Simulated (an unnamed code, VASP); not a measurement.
## C in VASP and in the unnamed code

File POSCAR:

```
C
1.0
    1.2279212041      2.1267565396      0.0000000000
    1.2279212041     -2.1267565396      0.0000000000
    0.0000000000      0.0000000000     -7.1235273225
C
4
Direct
    0.1667039277      0.8332960723      0.0000000000
    0.6667039277      0.3332960723      0.5000000000
    0.8332960723      0.1667039277      0.0000000000
    0.3332960723      0.6667039277      0.5000000000
```

File INCAR.step1:

```
SYSTEM = C
ALGO     = Normal         ! electronic algorithm
EDIFF    = 1E-4           ! SCF threshold, eV
ENCUT    = 520            ! plane-wave cutoff, eV
GGA      = PE             ! functional
ISMEAR   = 0              ! smearing method
LASPH    = .TRUE.         ! aspherical terms in the spheres
LCHARG   = .FALSE.        ! write CHGCAR
LREAL    = .FALSE.        ! projectors in reciprocal space
LWAVE    = .TRUE.         ! write WAVECAR
NBANDS   = 16             ! bands
NELM     = 80             ! most SCF steps
PREC     = Accurate       ! precision mode
SIGMA    = 0.05           ! smearing width, eV
```

Contents of INCAR.step2:

```
SYSTEM = C
ALGO     = Normal         ! electronic algorithm
EDIFF    = 1E-6           ! SCF threshold, eV
ENCUT    = 520            ! plane-wave cutoff, eV
ISIF     = 2              ! what is computed and relaxed
ISMEAR   = 0              ! smearing method
ISTART   = 1            
LASPH    = .TRUE.         ! aspherical terms in the spheres
LCHARG   = .FALSE.        ! write CHGCAR
LMIXTAU  = .TRUE.       
LREAL    = .FALSE.        ! projectors in reciprocal space
LWAVE    = .FALSE.        ! write WAVECAR
METAGGA  = R2SCAN         ! meta-GGA
NBANDS   = 16             ! bands
NELM     = 80             ! most SCF steps
PREC     = Accurate       ! precision mode
SIGMA    = 0.05           ! smearing width, eV
```

Contents of KPOINTS:

```
k-points
0
G
  12 12 4
  0 0 0
```

Input for the unnamed code:

```yaml
crystal:
  lattice:
    - [1.2279212041, 2.1267565396, 0.0]
    - [1.2279212041, -2.1267565396, 0.0]
    - [0.0, 0.0, -7.1235273225]
  atoms:
    - { symbol: C, position: [0.1667039277, 0.8332960723, 0.0] }
    - { symbol: C, position: [0.6667039277, 0.3332960723, 0.5] }
    - { symbol: C, position: [0.8332960723, 0.1667039277, 0.0] }
    - { symbol: C, position: [0.3332960723, 0.6667039277, 0.5] }
basis:
  ecutwfc: 500
kpoints:
  mp_grid: { grid: [12, 12, 4] }
hamiltonian:
  xc: r2scan
scf:
  occupations: { method: gaussian, width: 0.05 }
output:
  forces: true
  stress: true
  eigenvalues: true
  write_density: true
  write_potential: true
  elf: true
  volumetric_format: npy
```

Alike in both runs: task single point; functional r2SCAN; k mesh 12 × 12 × 4; occupations gaussian, width 0.05 eV; no spin polarisation.

|  | VASP | unnamed code |
| --- | --- | --- |
| version | VASP 6.6.1 | unnamed code |
| potentials or method | VASP PAW PBE potentials, release 64 (C) | scalar-relativistic, plane waves, PAW |
| plane-wave cutoff (eV) | 520 | 500 |
| valence electrons in the cell | 16 | 16 |

VASP gave:

| Quantity | Value |
| --- | --- |
| gap on the k mesh at the Fermi level (eV) | none |
| pressure (GPa) | 0.7 |
| traceless stress, the component that is largest in VASP (GPa) | -0.92 |
| rms of the force components (eV/Å) | 0.008 |

Task: Estimate the unnamed code's values.

Result: gap on the k mesh at the Fermi level (eV): none; pressure (GPa): 0.0; traceless stress, the component that is largest in VASP (GPa): -0.17; rms of the force components (eV/Å): 0.008.

VASP's potentials were made for PBE, not for r2SCAN. Atom by atom the forces differ by 0.000 eV/Å (rms over components). A gap of «none» marks a metal or a gap that the smearing closes.

Cost of the runs:

- unnamed code: 3.6 s of wall time on 2 threads of an Arm Neoverse V2, started by `dft run input.yaml --threads 2 --pin off --max-ram 5120MiB --backend cpu --events-out ev --progress --plain --runs-dir out`.

Each time is that of a single run on a host shared with other jobs, which can slow it. A run may also have computed things that aren't shown. The unnamed code was a development build. These times show the scale of the cost.
